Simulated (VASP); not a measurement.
K4CuPb:

```
K Cu Pb
1.0
     5.97732    0.00000    0.00000
    -2.98866    5.17651    0.00000
     0.00000    0.00000    7.24473
K Cu Pb
4 1 1
Cartesian
  0.0000 3.4510 5.3955
  0.0000 3.4510 1.8492
  2.9887 1.7255 5.3955
  2.9887 1.7255 1.8492
  0.0000 0.0000 0.0000
  0.0000 0.0000 3.6224
```

The cell was generated, and may not be a known phase.

* Program: VASP 6.6.1
* Task: relaxation of cell and atoms
* Functional: PBE
* Potentials or basis: VASP PAW PBE potentials, release 64 (K_sv, Cu, Pb_d)
* Cutoff: 600 eV
* k mesh: 3 × 3 × 4
* Occupations: gaussian, width 0.1 eV
* Spin: no spin polarisation

At the start: pressure 0.4 GPa; volume 37.36 Å³/atom.

Problem. Where does the relaxation end?

Solution. Over 6 steps the energy falls by 10.2 meV/atom and the volume is 38.45 Å³/atom (+2.9 %); space group P6/mmm (No. 191, to 0.1 Å) before and after.

The path:
```tsv
step	energy change (eV)	largest force (eV/Å)	pressure (GPa)	volume (Å³)
1	0.0000	0.0455	0.36	224.16
2	-0.0329	0.0327	0.17	226.89
3	-0.0579	0.0092	-0.22	233.93
4	-0.0599	0.0001	-0.14	232.46
5	-0.0598	0.0011	-0.15	232.30
6	-0.0612	0.0037	-0.07	230.73
```

Final structure:
```
K Cu Pb
1.0
     6.16461    0.00000    0.00000
    -3.08230    5.33871    0.00000
     0.00000    0.00000    7.01062
K Cu Pb
4 1 1
Direct
  0.33333 0.66667 0.74381
  0.33333 0.66667 0.25619
  0.66667 0.33333 0.74381
  0.66667 0.33333 0.25619
  0.00000 0.00000 0.00000
  0.00000 0.00000 0.50000
```

Caveat: the k points lie up to 0.39 Å⁻¹ apart in the final cell, too coarse for converged energies and pressures of a metal.

The PBE cell relaxation behind this (6 atoms in its input) took 3.3 min of wall time on one MPI rank of Intel Xeon 6975P-C (Granite Rapids). Launch command: `mpirun -np 1 vasp_std > vasp.out`. The host was shared with other jobs, which can slow a run.
